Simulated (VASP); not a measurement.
# InSb in VASP: a series of runs, part 3 of 3

VASP 6.6.1. The steps go on from the part before.

**5. Single point, PBE+D3(BJ) (layers slid over each other)**

The input, INCAR:

```
SYSTEM = InSb
PREC     = Accurate       ! precision mode
ENCUT    = 400            ! plane-wave cutoff, eV
EDIFF    = 1E-6           ! SCF threshold, eV
ISMEAR   = 0              ! smearing method
SIGMA    = 0.05           ! smearing width, eV
LREAL    = .False.        ! projectors in reciprocal space
LASPH    = .True.         ! aspherical terms in the spheres
NELM     = 120            ! most SCF steps
ALGO     = Normal         ! electronic algorithm
ISIF     = 2              ! what is computed and relaxed
LWAVE    = .False.        ! write WAVECAR
LCHARG   = .True.         ! write CHGCAR
LDIPOL   = .True.       
IDIPOL   = 3            
DIPOL    = 0.5 0.5 0.369
GGA      = PE             ! functional
IVDW     = 12             ! dispersion correction
LELF     = .True.         ! ELF
LVHAR    = .True.       
LVACPOTAV= .True.       
NBANDS   = 26             ! bands
GGA_COMPAT= .False.      
NELMDL   = -8
```

The input, KPOINTS:

```
regular mesh
0
Gamma
  6 6 1
  0 0 0
```

The input, POSCAR:

```
InSb
1.0
    4.6453219063      0.0000000000      0.0000000000
   -2.3226609532      4.0229667796      0.0000000000
    0.0000000000      0.0000000000     19.0491162848
In Sb
2 2
Direct
    0.3333333333      0.6666666667      0.2768925374
    0.4444444444      0.5555555556      0.5012892011
    0.6666666667      0.3333333333      0.2362314310
    0.7777777778      0.2222222222      0.4606280948
```

Potentials or basis: VASP PAW PBE potentials, release 64 (In_d, Sb).

Started as:

```console
cat potpaw_PBE.64/In_d/POTCAR potpaw_PBE.64/Sb/POTCAR > POTCAR
mpirun -np 1 vasp_std > vasp.out
```

OUTCAR:

```text
SYSTEM = InSb
   PREC = Accurate
   ENCUT = 400
   EDIFF = 1E-6
   ISMEAR = 0
   LREAL = .False.
   LASPH = .True.
   NELM = 120
   ISIF = 2
   GGA = PE
   IVDW = 12
   NELMDL = -8
 IVDW          = 12

 ion  position               nearest neighbor table
   1  0.333  0.667  0.277-   3 2.79   3 2.79   3 2.79
   2  0.444  0.556  0.501-   4 2.79   4 2.79   4 2.79
   3  0.667  0.333  0.236-   1 2.79   1 2.79   1 2.79
   4  0.778  0.222  0.461-   2 2.79   2 2.79   2 2.79

  LATTYP: Found a hexagonal cell.
 ALAT       =     4.6453219063
 C/A-ratio  =     4.1007096320

  Lattice vectors:

 A1 = (   4.6453219063,   0.0000000000,   0.0000000000)
 A2 = (  -2.3226609532,   4.0229667796,   0.0000000000)
 A3 = (   0.0000000000,   0.0000000000,  19.0491162848)

Analysis of symmetry for initial positions (statically):
=====================================================================
 Subroutine PRICEL returns:
 Original cell was already a primitive cell.

 Routine SETGRP: Setting up the symmetry group for a
 hexagonal supercell.

 Subroutine GETGRP returns: Found  2 space group operations
 (whereof  2 operations were pure point group operations)
 out of a pool of 24 trial point group operations.

The static configuration has the point symmetry C_1h.

Analysis of symmetry for dynamics (positions and initial velocities):
=====================================================================
 Subroutine PRICEL returns:
 Original cell was already a primitive cell.

 Routine SETGRP: Setting up the symmetry group for a
 hexagonal supercell.

 Subroutine GETGRP returns: Found  2 space group operations
 (whereof  2 operations were pure point group operations)
 out of a pool of 24 trial point group operations.

The dynamic configuration has the point symmetry C_1h.

 Subroutine INISYM returns: Found  2 space group operations
 (whereof  2 operations are pure point group operations),
 and found     1 'primitive' translations

----------------------------------------------------------------------------------------

                                     Primitive cell

  volume of cell :     355.9894

  direct lattice vectors                    reciprocal lattice vectors
     4.645321906  0.000000000  0.000000000     0.215270334  0.124286385  0.000000000
    -2.322660953  4.022966780  0.000000000     0.000000000  0.248572771  0.000000000
     0.000000000  0.000000000 19.049116285     0.000000000  0.000000000  0.052495874

  length of vectors
     4.645321906  4.645321906 19.049116285     0.248572771  0.248572771  0.052495874

  position of ions in fractional coordinates (direct lattice)
     0.333333333  0.666666667  0.276892537
     0.444444444  0.555555556  0.501289201
     0.666666667  0.333333333  0.236231431
     0.777777778  0.222222222  0.460628095

  ion indices of the primitive-cell ions
   primitive index   ion index
                 1           1
                 2           2
                 3           3
                 4           4

----------------------------------------------------------------------------------------

 KPOINTS: regular mesh

Automatic generation of k-mesh.
[... 27 lines left out ...]
 -0.333333  0.333333  0.000000      2.000000
  0.500000  0.000000  0.000000      2.000000
  0.500000  0.500000  0.000000      1.000000
  0.166667  0.166667  0.000000      2.000000
 -0.166667  0.333333  0.000000      4.000000
  0.333333  0.166667  0.000000      4.000000
 -0.166667  0.500000  0.000000      4.000000
  0.500000  0.333333  0.000000      4.000000
  0.333333  0.333333  0.000000      2.000000
   k-points           NKPTS =     13   k-points in BZ     NKDIM =     13   number of bands    NBANDS=     26
   number of dos      NEDOS =    301   number of ions     NIONS =      4
   total plane-waves  NPLWV = 113400
   dimension x,y,z NGX =    30 NGY =   30 NGZ =  126
   dimension x,y,z NGXF=    60 NGYF=   60 NGZF=  252
   ions per type =               2   2
   NGX,Y,Z   is equivalent  to a cutoff of  10.74, 10.74, 11.00 a.u.
   NGXF,Y,Z  is equivalent  to a cutoff of  21.47, 21.47, 21.99 a.u.
 SYSTEM =  InSb
   PREC   = accura    normal or accurate (medium, high low for compatibility)
   ISTART =      0    job   : 0-new  1-cont  2-samecut
   ICHARG =      2    charge: 1-file 2-atom 10-const
   ISPIN  =      1    spin polarized calculation?
   LNONCOLLINEAR =      F non collinear calculations
   LSORBIT =      F    spin-orbit coupling
   LASPH  =      T    aspherical Exc in radial PAW
   ENCUT  =  400.0 eV  29.40 Ry    5.42 a.u.   7.58  7.58 31.06*2*pi/ulx,y,z
   NELM   =    120;   NELMIN=  2; NELMDL= -8     # of ELM steps
   EDIFF  = 0.1E-05   stopping-criterion for ELM
   LREAL  =      F    real-space projection
   EDIFFG = 0.1E-04   stopping-criterion for IOM
   NSW    =      0    number of steps for IOM
   IBRION =     -1    ionic relax: 0-MD 1-quasi-New 2-CG
   NFREE  =      0    steps in history (QN), initial steepest desc. (CG)
   ISIF   =      2    stress and relaxation
   ISYM   =      2    0-nonsym 1-usesym 2-fastsym
   POTIM  = 0.5000    time-step for ionic-motion
   TEBEG  =    0.0;   TEEND  =   0.0 temperature during run
   PSTRESS=    0.0 pullay stress
   NELECT =      36.0000    total number of electrons
   NUPDOWN=      -1.0000    fix difference up-down
   EMIN   =  10.00;   EMAX   =-10.00  energy-range for DOS
   EFERMI =   0.00;   METHOD = LEGACY
   ISMEAR =     0;   SIGMA  =   0.05  broadening in eV -4-tet -1-fermi 0-gaus
   EFERMI_NEDOS =   21; number of points for ismear=-14 and -15
   IALGO  =     38    algorithm
   IMIX   =      4    mixing-type and parameters
     AMIX     =   0.40;   BMIX     =  1.00
     AMIX_MAG =   1.60;   BMIX_MAG =  1.00
  volume/ion in A,a.u.               =      89.00       600.58
  Fermi-wavevector in a.u.,A,eV,Ry     =   0.762717  1.441326  7.915011  0.581737
  Thomas-Fermi vector in A             =   1.862240
   LORBIT       =      0    0 simple, 1 ext, 2 COOP (PROOUT), +10 PAW based schemes
   GGA     = PE    functional components
   LHFCALC =     F    Hartree Fock is set to
   AEXX    =    0.0000 exact exchange contribution
   IVDW    =    12    specifies the selected vdW correction
   LEPSILON=     F    determine dielectric tensor
   LRPA    =     F    only Hartree local field effects (RPA)
 non-spin polarized calculation
 Gauss-broadening in eV      SIGMA  =   0.05
  energy-cutoff  :      400.00
  volume of cell :      355.99
 maximum number of plane-waves:      6493
   NGX = 15   NGY = 15   NGZ = 63

 number of electron      36.0000001 magnetization

 dipolmoment           0.000000      0.000000     -0.109305 electrons x Angstroem

 Free energy of the ion-electron system (eV)
  ---------------------------------------------------
  ext. energy  EPLUGINS =         0.00000000
  ---------------------------------------------------
  free energy    TOTEN  =       -12.34820121 eV

  energy without entropy =      -12.34817922  energy(sigma->0) =      -12.34819022

 E-fermi :  -0.7682     XC(G=0):  -4.1227

 val. band max:       -0.8792674254   @ k =   0.3333   0.3333   0.0000
 cond. band min:      -0.6645964975   @ k =   0.0000   0.0000   0.0000
 fundamental gap:      0.2146709279
 Fermi energy:        -0.7682374024

 k-point     1 :       0.0000    0.0000    0.0000
  band No.  band energies     occupation
      1     -15.6439      2.00000
      2     -15.5852      2.00000
      3     -15.5831      2.00000
      4     -15.5171      2.00000
      5     -15.5121      2.00000
      6     -15.2547      2.00000
[... 366 lines left out ...]
     25       4.2858      0.00000
     26       4.9278      0.00000

------------------------ aborting loop because EDIFF is reached ----------------------------------------

 Edisp (eV)   -0.81742

 E8    (eV) :    -0.4065

  FORCE on cell =-STRESS in cart. coord.  units (eV):
  Direction    XX          YY          ZZ          XY          YZ          ZX
  --------------------------------------------------------------------------------------
  -------------------------------------------------------------------------------------
  Total      -0.01890    -0.14837    -0.00286    -0.11212    -0.21006     0.36384
  in kB      -0.08506    -0.66776    -0.01287    -0.50463    -0.94541     1.63750
  external pressure =       -0.26 kB  Pullay stress =        0.00 kB

 VOLUME and BASIS-vectors are now :
 -----------------------------------------------------------------------------
  energy-cutoff  :      400.00
  volume of cell :      355.99
      direct lattice vectors                 reciprocal lattice vectors
     4.645321906  0.000000000  0.000000000     0.215270334  0.124286385  0.000000000
    -2.322660953  4.022966780  0.000000000     0.000000000  0.248572771  0.000000000
     0.000000000  0.000000000 19.049116285     0.000000000  0.000000000  0.052495874

 POSITION                                       TOTAL-FORCE (eV/Angst)
 -----------------------------------------------------------------------------------
     -0.00000      2.68198      5.27456         0.037883     -0.021872      0.144967
      0.77422      2.23498      9.54912        -0.040753      0.023529      0.119408
      2.32266      1.34099      4.50000        -0.123497      0.071301     -0.106633
      3.09688      0.89399      8.77456         0.126368     -0.072958     -0.157741
 -----------------------------------------------------------------------------------
    total drift:                                0.000228     -0.000131     -0.000403

  FREE ENERGIE OF THE ION-ELECTRON SYSTEM (eV)
  ---------------------------------------------------
  free  energy   TOTEN  =       -13.1656231874 eV

  energy  without entropy=      -13.1656012053  energy(sigma->0) =      -13.16561220

 vacuum level on the upper side and lower side of the slab         3.088         4.146
```

Run time: 3.1 min. Hardware: 1 thread of Intel Xeon 8259CL, shared host; peak memory 0.37 GiB.

What came out:

* Free energy: -13.1656 eV
* Largest force: 0.215 eV/Å
* Band gap on the k mesh: 0.21 eV (least direct gap 0.34 eV)
* Dispersion energy per atom: -0.204 eV

Forces in eV/Å, atoms in the order of the input:
```
In   0.038 -0.022  0.145
In  -0.041  0.024  0.119
Sb  -0.123  0.071 -0.107
Sb   0.126 -0.073 -0.158
```

Levels at points of the mesh, in eV from the valence-band top:
| k point | band 15 | band 16 | band 17 | band 18 | band 19 | band 20 | band 21 | band 22 |
| --- | --- | --- | --- | --- | --- | --- | --- | --- |
| (0.00, 0.00, 0.00) | -0.64 | -0.61 | -0.15 | -0.13 | 0.21 | 0.59 | 2.32 | 3.45 |
| (0.50, 0.00, 0.00) | -1.78 | -1.51 | -1.28 | -0.31 | 0.32 | 1.32 | 1.82 | 2.38 |
| (0.50, 0.50, 0.00) | -1.80 | -1.44 | -1.28 | -0.53 | 0.82 | 0.95 | 1.87 | 2.44 |

Caveat: the cell differs from its parent crystal (layers slid over each other); spin-orbit coupling is left out, which moves the levels of the heavy elements.

**6. Single point, PBE+D3(BJ) (layers slid over each other)**

The input, INCAR:

```
ALGO = Normal ; DIPOL = 0.5 0.5 0.382
EDIFF = 1E-6 ; ENCUT = 400
GGA = PE ; GGA_COMPAT = F
IDIPOL = 3 ; ISIF = 2
ISMEAR = 0 ; IVDW = 12
LASPH = T ; LCHARG = T
LDIPOL = T ; LELF = T
LREAL = F ; LVACPOTAV = T
LVHAR = T ; LWAVE = F
NBANDS = 26 ; NELM = 120
NELMDL = -8 ; PREC = Accurate
SIGMA = 0.05
```

The input, KPOINTS:

```
k-points
0
Gamma
  6 6 1
```

The input, POSCAR:

```
InSb
1.0
    4.6453219063      0.0000000000      0.0000000000
   -2.3226609532      4.0229667796      0.0000000000
    0.0000000000      0.0000000000     19.0491162848
In Sb
2 2
Direct
    0.3333333333      0.6666666667      0.2768925374
    0.4444444444      0.5555555556      0.5285870554
    0.6666666667      0.3333333333      0.2362314310
    0.7777777778      0.2222222222      0.4879259491
```

Potentials or basis: VASP PAW PBE potentials, release 64 (In_d, Sb).

Started as:

```console
cat potpaw_PBE.64/In_d/POTCAR potpaw_PBE.64/Sb/POTCAR > POTCAR
mpirun -np 1 vasp_std > vasp.out
```

It took 2.9 min on 1 thread of Intel Xeon 8259CL, shared host; peak memory 0.37 GiB.

The run converged. Its results:

- Free energy: -13.1285 eV
- Largest force: 0.137 eV/Å
- Band gap on the k mesh: 0.17 eV (least direct gap 0.19 eV)
- Dispersion energy per atom: -0.189 eV

Forces in eV/Å, atoms in the order of the input:
```
In   0.009 -0.005  0.109
In  -0.013  0.008  0.030
Sb  -0.041  0.024 -0.012
Sb   0.045 -0.026 -0.127
```

Levels at points of the mesh, in eV from the valence-band top:
```
           k point  band 16  band 17  band 18  band 19  band 20  band 21
(0.00, 0.00, 0.00)    -0.58    -0.02    -0.02     0.17     0.72     2.24
(0.50, 0.00, 0.00)    -1.27    -1.16    -0.42     0.52     1.34     1.78
(0.50, 0.50, 0.00)    -1.24    -1.18    -0.50     0.75     1.15     1.83
```

Caveat: the cell differs from its parent crystal (layers slid over each other); spin-orbit coupling is left out, which moves the levels of the heavy elements.

**7. Single point, PBE+D3(BJ) (layers slid over each other)**

The input, INCAR:

```
PREC = Accurate
ENCUT = 400
EDIFF = 1E-6
ISMEAR = 0
SIGMA = 0.05
LREAL = False
LASPH = True
NELM = 120
ALGO = Normal
ISIF = 2
LWAVE = False
LCHARG = False
LDIPOL = True
IDIPOL = 3
DIPOL = 0.5 0.5 0.400
GGA = PE
IVDW = 12
NBANDS = 26
GGA_COMPAT = False
NELMDL = -8
```

The input, KPOINTS:

```
regular mesh
0
Gamma
  6 6 1
```

The input, POSCAR:

```
InSb
1.0
    4.6453219063      0.0000000000      0.0000000000
   -2.3226609532      4.0229667796      0.0000000000
    0.0000000000      0.0000000000     19.0491162848
In Sb
2 2
Direct
    0.3333333333      0.6666666667      0.2768925374
    0.4444444444      0.5555555556      0.5642842494
    0.6666666667      0.3333333333      0.2362314310
    0.7777777778      0.2222222222      0.5236231431
```

Started as:

```console
cat potpaw_PBE.64/In_d/POTCAR potpaw_PBE.64/Sb/POTCAR > POTCAR
mpirun -np 1 vasp_std > vasp.out
```

It took 3 min on 1 thread of Intel Xeon 8259CL, shared host; peak memory 0.37 GiB.

The run converged. Its results:

- Free energy: -13.0630 eV
- Largest force: 0.087 eV/Å
- Band gap on the k mesh: 0.13 eV
- Dispersion energy per atom: -0.172 eV

Forces on the atoms (eV/Å):
```
In   0.002 -0.001  0.084
In  -0.002  0.001 -0.003
Sb  -0.009  0.005  0.006
Sb   0.010 -0.006 -0.086
```

Levels at points of the mesh, in eV from the valence-band top:
| k point | band 14 | band 15 | band 16 | band 17 | band 18 | band 19 | band 20 | band 21 | band 22 | band 23 |
| --- | --- | --- | --- | --- | --- | --- | --- | --- | --- | --- |
| (0.00, 0.00, 0.00) | -2.28 | -0.61 | -0.60 | 0.00 | 0.00 | 0.13 | 0.74 | 2.17 | 3.24 | 3.51 |
| (0.50, 0.00, 0.00) | -4.98 | -1.76 | -1.18 | -1.15 | -0.50 | 0.62 | 1.31 | 1.73 | 2.34 | 4.59 |
| (0.50, 0.50, 0.00) | -4.98 | -1.77 | -1.17 | -1.16 | -0.51 | 0.69 | 1.25 | 1.75 | 2.34 | 4.69 |

Caveat: the cell differs from its parent crystal (layers slid over each other); spin-orbit coupling is left out, which moves the levels of the heavy elements.

**8. Overview**

| cell | gap on the mesh (eV) | largest force (eV/Å) |
| --- | --- | --- |
| as given, atomic positions A | 0.19 | 0.38 |
| as given, atomic positions B | 0.14 | 0.18 |
| as given, atomic positions C | 0.13 | 0.09 |
| as given, atomic positions D | 0.21 | 0.21 |
| as given, atomic positions E | 0.17 | 0.14 |
| as given, atomic positions F | 0.13 | 0.09 |

Alike in all rows: task single point; level PBE+D3(BJ); potentials or basis VASP PAW PBE potentials, release 64 (In_d, Sb); no spin polarisation; k mesh 6 × 6 × 1; cutoff (eV) 400; smearing gaussian 0.05 eV.

Caveats: spin-orbit coupling is left out, which moves the levels of the heavy elements.

Total energies depend on the potentials used, so only differences within one code and one set of settings carry meaning.
